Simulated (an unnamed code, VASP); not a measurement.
**Two plane-wave programs on Rb2Cd**

File INCAR:

```
SYSTEM = Rb2Cd
PREC = Accurate
ENCUT = 600
EDIFF = 1E-6
ISMEAR = 0
SIGMA = 0.1
LREAL = .FALSE.
LASPH = .TRUE.
NELM = 80
ALGO = Fast
ISIF = 3
LWAVE = .FALSE.
LCHARG = .FALSE.
GGA = PE
IBRION = 2
NSW = 90
EDIFFG = -0.04
```

KPOINTS

```
Automatic mesh
0
G
  4 4 2
  0 0 0
```

The input POSCAR:

```
Rb2Cd
1.0
    5.0457416145      0.0000000000      0.0000000000
    0.0000000000      5.0457416145      0.0000000000
    0.0000000000      0.0000000000      7.6988006447
Rb Cd
4 2
Direct
    0.0000000000      0.0000000000      0.0000000000
    0.5000000000      0.5000000000      0.0000000000
    0.0000000000      0.5000000000      0.2700000000
    0.5000000000      0.0000000000      0.7300000000
    0.0000000000      0.5000000000      0.7000000000
    0.5000000000      0.0000000000      0.3000000000
```

Input for the unnamed code:

```yaml
crystal:
  lattice:
    - [5.0457416145, 0.0, 0.0]
    - [0.0, 5.0457416145, 0.0]
    - [0.0, 0.0, 7.6988006447]
  atoms:
    - { symbol: Rb, position: [0.0, 0.0, 0.0] }
    - { symbol: Rb, position: [0.5, 0.5, 0.0] }
    - { symbol: Rb, position: [0.0, 0.5, 0.27] }
    - { symbol: Rb, position: [0.5, 0.0, 0.73] }
    - { symbol: Cd, position: [0.0, 0.5, 0.7] }
    - { symbol: Cd, position: [0.5, 0.0, 0.3] }
basis:
  ecutwfc: 420
kpoints:
  mp_grid: { grid: [4, 4, 2] }
hamiltonian:
  xc: pbe
scf:
  occupations: { method: gaussian, width: 0.1 }
  lower_state_search: "off"
output:
  forces: true
  stress: true
  eigenvalues: true
relax:
  adjacent_minimum: "off"
  f_tol: 0.04
  max_steps: 70
  cell: { stress_tol: 0.4 }
```

Alike in both runs: task relaxation of cell and atoms; functional PBE; k mesh 4 × 4 × 2; occupations gaussian, width 0.1 eV; no spin polarisation.

```csv
,VASP,unnamed code
version,VASP 6.6.1,unnamed code
potentials or method,"VASP PAW PBE potentials, release 64 (Rb_sv, Cd), cutoff 600 eV","scalar-relativistic, plane waves, PAW"
valence electrons in the cell,60,76
```

```tsv
	VASP	unnamed code	unnamed code less VASP
gap on the k mesh at the Fermi level, each at its own relaxed structure (eV)	none	none	-
relaxed volume (Å³/atom)	59.05	60.45	+1.395
relaxed length of the cell vector where the two differ most in proportion (Å)	5.874	5.947	+0.0736
```

A gap of «none» marks a metal or a gap that the smearing closes. VASP's potentials hold 60 valence electrons a cell and the unnamed code's 76, so a difference there can come from the potentials and not from the codes.

The k mesh is coarse, so the values compare programs but aren't converged. Noted on VASP's run: the volume moved by over 15 %.

How long it took:

- unnamed code: 60 s of wall time on 1 thread of an Intel Xeon 6975P-C (Granite Rapids), started by `dft run input.yaml --threads 1 --pin off --max-ram 2560MiB --backend cpu --events-out ev --progress --plain --runs-dir out`.

Each time is that of a single run on a shared host, so it is rough. The unnamed code's time covers its whole relaxation, of 11 steps. The unnamed code was a development build.
